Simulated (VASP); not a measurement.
# GaN (P6_3mc) in VASP: further runs

Runs on GaN. Level: PBE+D3(BJ). Tasks: single point, relaxation of cell and atoms.

All numbers are computed with VASP 6.6.1; they aren't measurements. Logs are shortened: lines on timing, memory, paths and dates and some standing lists are left out, and cuts for length are marked.

### Step 1. The cell of the first run

It takes space group P6_3mc (No. 186, hexagonal). Conventional cell: a = 3.189 Å, b = 3.189 Å, c = 5.192 Å, α = 90.00°, β = 90.00°, γ = 120.00°. Within 2.6 Å of Ga (site symmetry 3m) lie 4 N at 1.95 to 1.96 Å. N (site symmetry 3m) has 4 Ga at 1.95 to 1.96 Å within 2.6 Å.

### Step 2. Single point, PBE+D3(BJ)

INCAR

```
SYSTEM = GaN
PREC = Accurate
ENCUT = 600
EDIFF = 1E-6
ISMEAR = 0
SIGMA = 0.1
LREAL = .False.
LASPH = .True.
NELM = 120
ALGO = Normal
ISIF = 2
LWAVE = .False.
LCHARG = .False.
GGA = PE
IVDW = 12
NBANDS = 26
GGA_COMPAT = .False.
```

KPOINTS

```
regular mesh
0
Gamma
  6 6 4
  0 0 0
```

POSCAR

```
GaN
1.0
    3.1889304000      0.0000000000      0.0000000000
   -1.5944652000      2.7616947400      0.0000000000
    0.0000000000      0.0000000000      5.1923572500
Ga N
2 2
Direct
    0.6666666700      0.3333333300      0.4990837100
    0.3333333300      0.6666666700      0.9990837100
    0.6666666700      0.3333333300      0.8759162900
    0.3333333300      0.6666666700      0.3759162900
```

Potentials or basis: VASP PAW PBE potentials, release 64 (Ga_d, N).

The run is started by

```
$ cat potpaw_PBE.64/Ga_d/POTCAR potpaw_PBE.64/N/POTCAR > POTCAR
$ mpirun -np 1 vasp_std > vasp.out
```

OUTCAR:

```text
SYSTEM = GaN
   PREC = Accurate
   ENCUT = 600
   EDIFF = 1E-6
   ISMEAR = 0
   LREAL = .False.
   LASPH = .True.
   NELM = 120
   ISIF = 2
   GGA = PE
   IVDW = 12
 IVDW          = 12

 ion  position               nearest neighbor table
   1  0.667  0.333  0.499-   4 1.95   4 1.95   4 1.95   3 1.96
   2  0.333  0.667  0.999-   3 1.95   3 1.95   3 1.95   4 1.96
   3  0.667  0.333  0.876-   2 1.95   2 1.95   2 1.95   1 1.96
   4  0.333  0.667  0.376-   1 1.95   1 1.95   1 1.95   2 1.96

  LATTYP: Found a hexagonal cell.
 ALAT       =     3.1889304000
 C/A-ratio  =     1.6282441442

  Lattice vectors:

 A1 = (   3.1889304000,   0.0000000000,   0.0000000000)
 A2 = (  -1.5944652000,   2.7616947400,   0.0000000000)
 A3 = (   0.0000000000,   0.0000000000,   5.1923572500)

Analysis of symmetry for initial positions (statically):
=====================================================================
 Subroutine PRICEL returns:
 Original cell was already a primitive cell.

 Routine SETGRP: Setting up the symmetry group for a
 hexagonal supercell.

 Subroutine GETGRP returns: Found 12 space group operations
 (whereof  6 operations were pure point group operations)
 out of a pool of 24 trial point group operations.

The static configuration has the point symmetry C_3v.
 The point group associated with its full space group is C_6v.

Analysis of symmetry for dynamics (positions and initial velocities):
=====================================================================
 Subroutine PRICEL returns:
 Original cell was already a primitive cell.

 Routine SETGRP: Setting up the symmetry group for a
 hexagonal supercell.

 Subroutine GETGRP returns: Found 12 space group operations
 (whereof  6 operations were pure point group operations)
 out of a pool of 24 trial point group operations.

The dynamic configuration has the point symmetry C_3v.
 The point group associated with its full space group is C_6v.

 Subroutine INISYM returns: Found 12 space group operations
 (whereof  6 operations are pure point group operations),
 and found     1 'primitive' translations

----------------------------------------------------------------------------------------

                                     Primitive cell

  volume of cell :      45.7283

  direct lattice vectors                    reciprocal lattice vectors
     3.188930400  0.000000000  0.000000000     0.313584768  0.181048250  0.000000000
    -1.594465200  2.761694740  0.000000000     0.000000000  0.362096500  0.000000000
     0.000000000  0.000000000  5.192357250     0.000000000  0.000000000  0.192590754

  length of vectors
[... 84 lines left out ...]
   EDIFFG = 0.1E-04   stopping-criterion for IOM
   NSW    =      0    number of steps for IOM
   IBRION =     -1    ionic relax: 0-MD 1-quasi-New 2-CG
   NFREE  =      0    steps in history (QN), initial steepest desc. (CG)
   ISIF   =      2    stress and relaxation
   ISYM   =      2    0-nonsym 1-usesym 2-fastsym
   POTIM  = 0.5000    time-step for ionic-motion
   TEBEG  =    0.0;   TEEND  =   0.0 temperature during run
   PSTRESS=    0.0 pullay stress
   NELECT =      36.0000    total number of electrons
   NUPDOWN=      -1.0000    fix difference up-down
   EMIN   =  10.00;   EMAX   =-10.00  energy-range for DOS
   EFERMI =   0.00;   METHOD = LEGACY
   ISMEAR =     0;   SIGMA  =   0.10  broadening in eV -4-tet -1-fermi 0-gaus
   EFERMI_NEDOS =   21; number of points for ismear=-14 and -15
   IALGO  =     38    algorithm
   IMIX   =      4    mixing-type and parameters
     AMIX     =   0.40;   BMIX     =  1.00
     AMIX_MAG =   1.60;   BMIX_MAG =  1.00
  volume/ion in A,a.u.               =      11.43        77.15
  Fermi-wavevector in a.u.,A,eV,Ry     =   1.511636  2.856578 31.089905  2.285044
  Thomas-Fermi vector in A             =   2.621667
   LORBIT       =      0    0 simple, 1 ext, 2 COOP (PROOUT), +10 PAW based schemes
   GGA     = PE    functional components
   LHFCALC =     F    Hartree Fock is set to
   AEXX    =    0.0000 exact exchange contribution
   IVDW    =    12    specifies the selected vdW correction
   LEPSILON=     F    determine dielectric tensor
   LRPA    =     F    only Hartree local field effects (RPA)
 non-spin polarized calculation
 Gauss-broadening in eV      SIGMA  =   0.10
  energy-cutoff  :      600.00
  volume of cell :       45.73
 maximum number of plane-waves:      1550
 NGX is ok and might be reduce to    28

 number of electron      35.9999997 magnetization

 Free energy of the ion-electron system (eV)
  ---------------------------------------------------
  ext. energy  EPLUGINS =         0.00000000
  ---------------------------------------------------
  free energy    TOTEN  =       -24.30452970 eV

  energy without entropy =      -24.30452970  energy(sigma->0) =      -24.30452970

 E-fermi :   5.7583     XC(G=0): -11.6641

 val. band max:        5.3103763478   @ k =   0.0000   0.0000   0.0000
 cond. band min:       7.2164986511   @ k =   0.0000   0.0000   0.0000
 fundamental gap:      1.9061223033
 Fermi energy:         5.7582691111

 k-point     1 :       0.0000    0.0000    0.0000
  band No.  band energies     occupation
      1     -10.6616      2.00000
      2      -9.7445      2.00000
      3      -8.1287      2.00000
      4      -8.1136      2.00000
      5      -8.1136      2.00000
      6      -8.0525      2.00000
[... 598 lines left out ...]
     25      19.3104      0.00000
     26      19.3136      0.00000

------------------------ aborting loop because EDIFF is reached ----------------------------------------

 Edisp (eV)   -1.01557

 E8    (eV) :    -0.4114

  FORCE on cell =-STRESS in cart. coord.  units (eV):
  Direction    XX          YY          ZZ          XY          YZ          ZX
  --------------------------------------------------------------------------------------
  -------------------------------------------------------------------------------------
  Total       0.38389     0.38389     0.42003     0.00000    -0.00000     0.00000
  in kB      13.45026    13.45026    14.71639     0.00000    -0.00000     0.00000
  external pressure =       13.87 kB  Pullay stress =        0.00 kB

 VOLUME and BASIS-vectors are now :
 -----------------------------------------------------------------------------
  energy-cutoff  :      600.00
  volume of cell :       45.73
      direct lattice vectors                 reciprocal lattice vectors
     3.188930400  0.000000000  0.000000000     0.313584768  0.181048250  0.000000000
    -1.594465200  2.761694740  0.000000000     0.000000000  0.362096500  0.000000000
     0.000000000  0.000000000  5.192357250     0.000000000  0.000000000  0.192590754

 POSITION                                       TOTAL-FORCE (eV/Angst)
 -----------------------------------------------------------------------------------
      1.59447      0.92056      2.59142        -0.000000      0.000000      0.006562
     -0.00000      1.84113      5.18760         0.000000      0.000000      0.006562
      1.59447      0.92056      4.54807         0.000000      0.000000     -0.006562
     -0.00000      1.84113      1.95189         0.000000      0.000000     -0.006562
 -----------------------------------------------------------------------------------
    total drift:                               -0.000010      0.000006     -0.000497

  FREE ENERGIE OF THE ION-ELECTRON SYSTEM (eV)
  ---------------------------------------------------
  free  energy   TOTEN  =       -25.3201041588 eV

  energy  without entropy=      -25.3201041588  energy(sigma->0) =      -25.32010416
```

Run time: 78 s. Hardware: 1 thread of Intel Xeon 8259CL, shared host; peak memory 0.16 GiB.

What came out:

```
Free energy                : -25.3201 eV
Pressure                   : 1.4 GPa
Largest force              : 0.007 eV/Å
Band gap on the k mesh     : 1.91 eV
Dispersion energy per atom : -0.254 eV
```

Forces on the atoms (eV/Å):
```
Ga   0.000  0.000  0.007
Ga   0.000  0.000  0.007
N    0.000  0.000 -0.007
N    0.000  0.000 -0.007
```

Stress tensor (GPa, compression positive):
```
1.35 0.00 0.00
0.00 1.35 0.00
0.00 0.00 1.47
```

### Step 3. Single point, PBE+D3(BJ)

This run uses another cell than the first one, of 11.52 Å³/atom.

INCAR

```
ALGO = Normal ; EDIFF = 1E-6
ENCUT = 600 ; GGA = PE
GGA_COMPAT = False ; ISIF = 2
ISMEAR = 0 ; IVDW = 12
LASPH = True ; LCHARG = False
LREAL = False ; LWAVE = False
NBANDS = 26 ; NELM = 120
PREC = Accurate ; SIGMA = 0.02
```

KPOINTS

```
k-points
0
Gamma
  12 12 6
```

POSCAR

```
GaN
1.0
    3.1965693134      0.0000000000      0.0000000000
   -1.5982846567      2.7683102304      0.0000000000
    0.0000000000      0.0000000000      5.2086119850
Ga N
2 2
Direct
    0.6666666667      0.3333333333      0.4991883656
    0.3333333333      0.6666666667      0.9991883656
    0.6666666667      0.3333333333      0.8758116344
    0.3333333333      0.6666666667      0.3758116344
```

Potentials or basis: VASP PAW PBE potentials, release 64 (Ga_d, N).

The run is started by

```
$ cat potpaw_PBE.64/Ga_d/POTCAR potpaw_PBE.64/N/POTCAR > POTCAR
$ mpirun -np 1 vasp_std > vasp.out
```

It took 4.1 min on 1 thread of Intel Xeon 8259CL, shared host; peak memory 0.22 GiB.

Results (log left out):

```
Free energy                : -25.3266 eV
Pressure                   : 0.0 GPa
Band gap on the k mesh     : 1.85 eV
Dispersion energy per atom : -0.252 eV
```

Levels at points of the mesh, in eV from the valence-band top:
```tsv
k point	band 15	band 16	band 17	band 18	band 19	band 20	band 21	band 22
(0.00, 0.00, 0.00)	-1.02	-0.04	0.00	0.00	1.85	4.20	9.14	9.85
(0.50, 0.00, 0.00)	-4.16	-2.71	-2.17	-0.99	5.04	5.50	6.02	8.51
(0.00, 0.00, 0.50)	-0.52	-0.52	-0.52	-0.52	4.19	4.19	8.42	8.42
(0.50, 0.00, 0.50)	-1.92	-1.92	-1.87	-1.87	4.38	4.38	7.71	7.71
```

### Step 4. Relaxation of cell and atoms, PBE+D3(BJ)

INCAR

```
PREC = Accurate ; ENCUT = 600
EDIFF = 1E-7 ; ISMEAR = 0
SIGMA = 0.02 ; LREAL = False
LASPH = True ; NELM = 120
ALGO = Normal ; ISIF = 3
LWAVE = False ; LCHARG = False
GGA = PE ; IVDW = 12
IBRION = 2 ; NSW = 100
EDIFFG = -0.002 ; GGA_COMPAT = False
NELMIN = 4
```

KPOINTS

```
regular mesh
0
Gamma
  12 12 6
```

POSCAR

```
GaN
1.0
    3.1889304000      0.0000000000      0.0000000000
   -1.5944652000      2.7616947400      0.0000000000
    0.0000000000      0.0000000000      5.1923572500
Ga N
2 2
Direct
    0.6666666700      0.3333333300      0.4990837100
    0.3333333300      0.6666666700      0.9990837100
    0.6666666700      0.3333333300      0.8759162900
    0.3333333300      0.6666666700      0.3759162900
```

The run is started by

```
$ cat potpaw_PBE.64/Ga_d/POTCAR potpaw_PBE.64/N/POTCAR > POTCAR
$ mpirun -np 1 vasp_std > vasp.out
```

Wall time 16 min (1 thread of Intel Xeon 8259CL, shared host); peak memory 0.22 GiB.

It converged, with:

- Free energy: -25.3261 eV
- Relaxed volume: 11.52 Å³/atom
- Relaxed cell: a = 3.196 Å, b = 3.196 Å, c = 5.208 Å, α = 90.00°, β = 90.00°, γ = 120.00°
- Space group after relaxing (to 0.1 Å): P6_3mc (No. 186)
- Energy gained by relaxing: 0.4 meV/atom
- Ionic steps: 8
- Pressure after relaxing: 0.0 GPa
- Band gap on the k mesh: 1.85 eV
- Dispersion energy per atom: -0.252 eV

Step by step:
| step | energy change (eV) | largest force (eV/Å) | pressure (GPa) | volume (Å³) |
| --- | --- | --- | --- | --- |
| 1 | 0.0000 | 0.0066 | 1.36 | 45.73 |
| 2 | -0.0004 | 0.0034 | -1.15 | 46.37 |
| 3 | -0.0015 | 0.0049 | 0.00 | 46.07 |
| 4 | -0.0015 | 0.0048 | -0.13 | 46.08 |
| 5 | -0.0014 | 0.0035 | 0.20 | 46.02 |
| 6 | -0.0015 | 0.0045 | 0.03 | 46.06 |
| 7 | -0.0015 | 0.0024 | 0.04 | 46.06 |
| 8 | -0.0015 | 0.0009 | 0.02 | 46.06 |

Final structure:
```
Ga N
1.0
     3.19575    0.00000    0.00000
    -1.59787    2.76760    0.00000
     0.00000    0.00000    5.20826
Ga N
2 2
Cartesian
  1.5979 0.9225 2.5999
  0.0000 1.8451 5.2041
  1.5979 0.9225 4.5614
  0.0000 1.8451 1.9573
```

Levels at points of the mesh, in eV from the valence-band top:
| k point | band 14 | band 15 | band 16 | band 17 | band 18 | band 19 | band 20 | band 21 | band 22 |
| --- | --- | --- | --- | --- | --- | --- | --- | --- | --- |
| (0.00, 0.00, 0.00) | -1.02 | -1.02 | -0.04 | 0.00 | 0.00 | 1.85 | 4.20 | 9.14 | 9.85 |
| (0.50, 0.00, 0.00) | -5.26 | -4.16 | -2.71 | -2.18 | -0.99 | 5.04 | 5.51 | 6.02 | 8.51 |
| (0.00, 0.00, 0.50) | -3.83 | -0.52 | -0.52 | -0.52 | -0.52 | 4.19 | 4.19 | 8.42 | 8.42 |
| (0.50, 0.00, 0.50) | -6.55 | -1.92 | -1.92 | -1.88 | -1.88 | 4.38 | 4.38 | 7.71 | 7.71 |

### Step 5. Overview

```tsv
task	cell	k mesh	smearing	gap on the mesh (eV)	pressure (GPa)
single point	a = 3.189, b = 3.189, c = 5.192 Å, angles 90.0, 90.0, 120.0°, 4 atoms, atomic positions A	6 × 6 × 4	gaussian 0.1 eV	1.91	1.4
single point	a = 3.197, b = 3.197, c = 5.209 Å, angles 90.0, 90.0, 120.0°, 4 atoms, atomic positions B	12 × 12 × 6	gaussian 0.02 eV	1.85	0.0
relaxation of cell and atoms	relaxed from a = 3.189, b = 3.189, c = 5.192 Å, angles 90.0, 90.0, 120.0°, 4 atoms, atomic positions A	12 × 12 × 6	gaussian 0.02 eV	1.85	0.0
```

Alike in all rows: level PBE+D3(BJ); potentials or basis VASP PAW PBE potentials, release 64 (Ga_d, N); no spin polarisation; cutoff (eV) 600.

Total energies depend on the potentials used, so only differences within one code and one set of settings carry meaning.
